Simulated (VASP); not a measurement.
# Sn5Ge (P3m1) in VASP: single point with PBE

Aim: the single point of Sn5Ge with PBE.

Program: VASP 6.6.1. These are calculated values, not measurements. Logs are shortened: lines on timing, memory, paths and dates and some standing lists are left out, and cuts for length are marked.

**1. The cell of the first run**

It takes space group P3m1 (No. 156, trigonal). The conventional cell has a = 4.552 Å, b = 4.552 Å, c = 11.108 Å, α = 90.00°, β = 90.00°, γ = 120.00°. Ge (site symmetry 3m) has 4 Sn at 2.66 to 2.74 Å within 3.5 Å. Sn (site symmetry 3m) has 4 Sn at 2.81 to 2.84 Å within 3.7 Å. Within 3.7 Å of Sn (site symmetry 3m) lie 4 Sn at 2.81 to 2.83 Å. Within 3.6 Å of Sn (site symmetry 3m) lie 3 Ge at 2.74 Å and 1 Sn at 2.84 Å. Sn (site symmetry 3m) has 4 Sn at 2.81 to 2.83 Å within 3.7 Å. Sn (site symmetry 3m) has 1 Ge at 2.66 Å and 3 Sn at 2.81 Å within 3.5 Å.

**2. Single point, PBE**

File INCAR:

```
PREC = Accurate ; ENCUT = 520
EDIFF = 1E-6 ; ISMEAR = -1
SIGMA = 0.02 ; LREAL = F
LASPH = T ; NELM = 60
ALGO = Normal ; ISIF = 2
LWAVE = F ; LCHARG = F
GGA = PE ; NBANDS = 51
```

File KPOINTS:

```
regular mesh
0
Gamma
  6 6 2
```

File POSCAR:

```
Sn5Ge
1.0
    4.5519137648      0.0000000000      0.0000000000
   -2.2759568824      3.9420729561      0.0000000000
    0.0000000000      0.0000000000     11.1084316620
Ge Sn
1 5
Direct
    0.0000000000      0.0000000000     -0.0008948989
    0.6666666667      0.3333333333      0.6727183715
    0.3333333333      0.6666666667      0.3280768598
    0.6666666667      0.3333333333      0.9288297054
    0.3333333333      0.6666666667      0.5828803769
    0.0000000000      0.0000000000      0.2383895853
```

Potentials or basis: VASP PAW PBE potentials, release 64 (Ge_d, Sn_d).

On the command line:

```console
$ cat potpaw_PBE.64/Ge_d/POTCAR potpaw_PBE.64/Sn_d/POTCAR > POTCAR
$ mpirun -np 1 vasp_std > vasp.out
```

OUTCAR:

```text
PREC = Accurate
   ENCUT = 520
   EDIFF = 1E-6
   ISMEAR = -1
   LREAL = F
   LASPH = T
   NELM = 60
   ISIF = 2
   GGA = PE

 ion  position               nearest neighbor table
   1  0.000  0.000  0.999-   6 2.66   4 2.74   4 2.74   4 2.74
   2  0.667  0.333  0.673-   5 2.81   5 2.81   5 2.81   4 2.84
   3  0.333  0.667  0.328-   6 2.81   6 2.81   6 2.81   5 2.83
   4  0.667  0.333  0.929-   1 2.74   1 2.74   1 2.74   2 2.84
   5  0.333  0.667  0.583-   2 2.81   2 2.81   2 2.81   3 2.83
   6  0.000  0.000  0.238-   1 2.66   3 2.81   3 2.81   3 2.81

  LATTYP: Found a hexagonal cell.
 ALAT       =     4.5519137648
 C/A-ratio  =     2.4403871066

  Lattice vectors:

 A1 = (   4.5519137648,   0.0000000000,   0.0000000000)
 A2 = (  -2.2759568824,   3.9420729561,   0.0000000000)
 A3 = (   0.0000000000,   0.0000000000,  11.1084316620)

Analysis of symmetry for initial positions (statically):
=====================================================================
 Subroutine PRICEL returns:
 Original cell was already a primitive cell.

 Routine SETGRP: Setting up the symmetry group for a
 hexagonal supercell.

 Subroutine GETGRP returns: Found  6 space group operations
 (whereof  6 operations were pure point group operations)
 out of a pool of 24 trial point group operations.

The static configuration has the point symmetry C_3v.

Analysis of symmetry for dynamics (positions and initial velocities):
=====================================================================
 Subroutine PRICEL returns:
 Original cell was already a primitive cell.

 Routine SETGRP: Setting up the symmetry group for a
 hexagonal supercell.

 Subroutine GETGRP returns: Found  6 space group operations
 (whereof  6 operations were pure point group operations)
 out of a pool of 24 trial point group operations.

The dynamic configuration has the point symmetry C_3v.

 Subroutine INISYM returns: Found  6 space group operations
 (whereof  6 operations are pure point group operations),
 and found     1 'primitive' translations

----------------------------------------------------------------------------------------

                                     Primitive cell

  volume of cell :     199.3294

  direct lattice vectors                    reciprocal lattice vectors
     4.551913765  0.000000000  0.000000000     0.219687817  0.126836821  0.000000000
    -2.275956882  3.942072956  0.000000000     0.000000000  0.253673641  0.000000000
     0.000000000  0.000000000 11.108431662     0.000000000  0.000000000  0.090021709

  length of vectors
     4.551913765  4.551913765 11.108431662     0.253673641  0.253673641  0.090021709

  position of ions in fractional coordinates (direct lattice)
     0.000000000  0.000000000  0.999105101
     0.666666667  0.333333333  0.672718371
     0.333333333  0.666666667  0.328076860
     0.666666667  0.333333333  0.928829705
     0.333333333  0.666666667  0.582880377
     0.000000000  0.000000000  0.238389585

  ion indices of the primitive-cell ions
   primitive index   ion index
                 1           1
                 2           2
                 3           3
                 4           4
                 5           5
                 6           6

----------------------------------------------------------------------------------------

 KPOINTS: regular mesh

Automatic generation of k-mesh.
 Grid dimensions read from file:
 generate k-points for:    6    6    2

 Generating k-lattice:

  Cartesian coordinates                     Fractional coordinates (reciprocal lattice)
     0.036614636  0.021139470  0.000000000     0.166666667  0.000000000  0.000000000
     0.000000000  0.042278940  0.000000000     0.000000000  0.166666667  0.000000000
     0.000000000  0.000000000  0.045010854     0.000000000  0.000000000  0.500000000

  Length of vectors
     0.042278940  0.042278940  0.045010854

  Shift w.r.t. Gamma in fractional coordinates (k-lattice)
     0.000000000  0.000000000  0.000000000

 Subroutine IBZKPT returns following result:
 ===========================================

 Found     14 irreducible k-points:

 Following reciprocal coordinates:
            Coordinates               Weight
  0.000000  0.000000  0.000000      1.000000
  0.166667 -0.000000  0.000000      6.000000
  0.333333  0.000000  0.000000      6.000000
  0.500000  0.000000  0.000000      3.000000
  0.166667  0.166667  0.000000      6.000000
  0.333333  0.166667  0.000000     12.000000
  0.333333  0.333333  0.000000      2.000000
  0.000000  0.000000  0.500000      1.000000
  0.166667 -0.000000  0.500000      6.000000
  0.333333  0.000000  0.500000      6.000000
  0.500000  0.000000  0.500000      3.000000
  0.166667  0.166667  0.500000      6.000000
  0.333333  0.166667  0.500000     12.000000
  0.333333  0.333333  0.500000      2.000000
   k-points           NKPTS =     14   k-points in BZ     NKDIM =     14   number of bands    NBANDS=     51
   number of dos      NEDOS =    301   number of ions     NIONS =      6
   total plane-waves  NPLWV = 108864
   dimension x,y,z NGX =    36 NGY =   36 NGZ =   84
   dimension x,y,z NGXF=    72 NGYF=   72 NGZF=  168
   ions per type =               1   5
   NGX,Y,Z   is equivalent  to a cutoff of  13.15, 13.15, 12.57 a.u.
   NGXF,Y,Z  is equivalent  to a cutoff of  26.30, 26.30, 25.14 a.u.
 SYSTEM =  unknown system
   PREC   = accura    normal or accurate (medium, high low for compatibility)
   ISTART =      0    job   : 0-new  1-cont  2-samecut
   ICHARG =      2    charge: 1-file 2-atom 10-const
   ISPIN  =      1    spin polarized calculation?
   LNONCOLLINEAR =      F non collinear calculations
   LSORBIT =      F    spin-orbit coupling
   LASPH  =      T    aspherical Exc in radial PAW
   ENCUT  =  520.0 eV  38.22 Ry    6.18 a.u.   8.46  8.46 20.65*2*pi/ulx,y,z
   NELM   =     60;   NELMIN=  2; NELMDL= -5     # of ELM steps
   EDIFF  = 0.1E-05   stopping-criterion for ELM
   LREAL  =      F    real-space projection
   EDIFFG = 0.1E-04   stopping-criterion for IOM
   NSW    =      0    number of steps for IOM
   IBRION =     -1    ionic relax: 0-MD 1-quasi-New 2-CG
   NFREE  =      0    steps in history (QN), initial steepest desc. (CG)
   ISIF   =      2    stress and relaxation
   ISYM   =      2    0-nonsym 1-usesym 2-fastsym
   POTIM  = 0.5000    time-step for ionic-motion
   TEBEG  =    0.0;   TEEND  =   0.0 temperature during run
   PSTRESS=    0.0 pullay stress
   NELECT =      84.0000    total number of electrons
   NUPDOWN=      -1.0000    fix difference up-down
   EMIN   =  10.00;   EMAX   =-10.00  energy-range for DOS
   EFERMI =   0.00;   METHOD = LEGACY
   ISMEAR =    -1;   SIGMA  =   0.02  broadening in eV -4-tet -1-fermi 0-gaus
   EFERMI_NEDOS =   21; number of points for ismear=-14 and -15
   IALGO  =     38    algorithm
   IMIX   =      4    mixing-type and parameters
     AMIX     =   0.40;   BMIX     =  1.00
     AMIX_MAG =   1.60;   BMIX_MAG =  1.00
  volume/ion in A,a.u.               =      33.22       224.19
  Fermi-wavevector in a.u.,A,eV,Ry     =   1.227375  2.319403 20.496505  1.506451
  Thomas-Fermi vector in A             =   2.362341
   LORBIT       =      0    0 simple, 1 ext, 2 COOP (PROOUT), +10 PAW based schemes
   GGA     = PE    functional components
   LHFCALC =     F    Hartree Fock is set to
   AEXX    =    0.0000 exact exchange contribution
   IVDW    =     0    specifies the selected vdW correction
   LEPSILON=     F    determine dielectric tensor
   LRPA    =     F    only Hartree local field effects (RPA)
 non-spin polarized calculation
  energy-cutoff  :      520.00
  volume of cell :      199.33
 maximum number of plane-waves:      5423
 NGX is ok and might be reduce to    36
   NGX = 17   NGY = 17   NGZ = 41

 number of electron      83.9999985 magnetization

 Free energy of the ion-electron system (eV)
  ---------------------------------------------------
  ext. energy  EPLUGINS =         0.00000000
  ---------------------------------------------------
  free energy    TOTEN  =       -23.50227390 eV

  energy without entropy =      -23.50100694  energy(sigma->0) =      -23.50164042

 E-fermi :   5.1424     XC(G=0):  -8.8778

 val. band max:        5.0762130143   @ k =   0.0000   0.0000   0.5000
 cond. band min:       5.1542447040   @ k =   0.5000   0.0000   0.5000
 fundamental gap:      0.0780316897
 Fermi energy:         5.1424117510

 k-point     1 :       0.0000    0.0000    0.0000
  band No.  band energies     occupation
      1     -19.4100      2.00000
      2     -19.4095      2.00000
      3     -19.4095      2.00000
      4     -19.3941      2.00000
      5     -19.3941      2.00000
      6     -16.4360      2.00000
[... 43 lines left out ...]
     50       8.4302      0.00000
     51       8.6313      0.00000

 k-point     2 :       0.1667   -0.0000    0.0000
  band No.  band energies     occupation
      1     -19.4104      2.00000
      2     -19.4097      2.00000
      3     -19.4094      2.00000
      4     -19.3940      2.00000
      5     -19.3938      2.00000
      6     -16.4401      2.00000
[... 43 lines left out ...]
     50       8.8209      0.00000
     51       8.8666      0.00000

 k-point     3 :       0.3333    0.0000    0.0000
  band No.  band energies     occupation
      1     -19.4106      2.00000
      2     -19.4100      2.00000
      3     -19.4097      2.00000
      4     -19.3939      2.00000
      5     -19.3933      2.00000
      6     -16.4437      2.00000
[... 43 lines left out ...]
     50       9.5257      0.00000
     51       9.7757      0.00000
[... 487 lines left out ...]
 k-point    13 :       0.3333    0.1667    0.5000
  band No.  band energies     occupation
      1     -19.4113      2.00000
      2     -19.4105      2.00000
      3     -19.4090      2.00000
      4     -19.3937      2.00000
      5     -19.3932      2.00000
      6     -16.4439      2.00000
[... 43 lines left out ...]
     50       9.5696      0.00000
     51       9.8123      0.00000

 k-point    14 :       0.3333    0.3333    0.5000
  band No.  band energies     occupation
      1     -19.4120      2.00000
      2     -19.4105      2.00000
      3     -19.4085      2.00000
      4     -19.3935      2.00000
      5     -19.3932      2.00000
      6     -16.4438      2.00000
[... 43 lines left out ...]
     50       9.9316      0.00000
     51      10.4330      0.00000

------------------------ aborting loop because EDIFF is reached ----------------------------------------

  FORCE on cell =-STRESS in cart. coord.  units (eV):
  Direction    XX          YY          ZZ          XY          YZ          ZX
  --------------------------------------------------------------------------------------
  -------------------------------------------------------------------------------------
  Total        2.0319787      2.0319787      2.1052941      0.0000000      0.0000000      0.0000000
  in kB       16.3327120     16.3327120     16.9220093      0.0000000      0.0000000      0.0000000
  external PRESSURE =      16.5291445 kB  Pullay stress =       0.0000000 kB

 VOLUME and BASIS-vectors are now :
 -----------------------------------------------------------------------------
  energy-cutoff  :      520.00
  volume of cell :      199.33
      direct lattice vectors                 reciprocal lattice vectors
     4.551913765  0.000000000  0.000000000     0.219687817  0.126836821  0.000000000
    -2.275956882  3.942072956  0.000000000     0.000000000  0.253673641  0.000000000
     0.000000000  0.000000000 11.108431662     0.000000000  0.000000000  0.090021709

 POSITION                                       TOTAL-FORCE (eV/Angst)
 -----------------------------------------------------------------------------------
      0.00000      0.00000     11.09849        -0.000000      0.000000     -0.076001
      2.27596      1.31402      7.47285         0.000000     -0.000000     -0.000760
     -0.00000      2.62805      3.64442        -0.000000     -0.000000      0.003757
      2.27596      1.31402     10.31784        -0.000000      0.000000      0.044241
     -0.00000      2.62805      6.47489         0.000000     -0.000000      0.000859
      0.00000      0.00000      2.64813         0.000000     -0.000000      0.027904
 -----------------------------------------------------------------------------------
    total drift:                               -0.000001      0.000000      0.000028

  FREE ENERGIE OF THE ION-ELECTRON SYSTEM (eV)
  ---------------------------------------------------
  free  energy   TOTEN  =       -23.5022739043 eV

  energy  without entropy=      -23.5010069359  energy(sigma->0) =      -23.50164042
```

It took 64 s on 1 thread of Intel Xeon 6975P-C (Granite Rapids), shared host; peak memory 0.37 GiB.

What came out:

```
Free energy            : -23.5023 eV
Pressure               : 1.7 GPa
Largest force          : 0.076 eV/Å
Band gap on the k mesh : zero (bands 42 and 43 overlap by 0.25 eV)
```

Forces on the atoms (eV/Å):
```
Ge   0.000  0.000 -0.076
Sn   0.000  0.000 -0.001
Sn   0.000  0.000  0.004
Sn   0.000  0.000  0.044
Sn   0.000  0.000  0.001
Sn   0.000  0.000  0.028
```

Levels at points of the mesh, in eV from the Fermi level:
| k point | band 40 | band 41 | band 42 | band 43 | band 44 | band 45 |
| --- | --- | --- | --- | --- | --- | --- |
| (0.00, 0.00, 0.00) | -0.60 | 0.12 | 0.18 | 0.25 | 0.25 | 0.61 |
| (0.50, 0.00, 0.00) | -2.26 | -1.49 | -1.30 | 0.77 | 1.00 | 1.35 |
| (0.00, 0.00, 0.50) | -0.31 | -0.31 | -0.07 | -0.07 | 0.65 | 0.99 |
| (0.50, 0.00, 0.50) | -1.91 | -0.99 | -0.95 | 0.01 | 0.96 | 1.36 |

Caveat: semilocal functionals underestimate gaps, so a narrow gap can read as zero; spin-orbit coupling is left out, which moves the levels of the heavy elements.
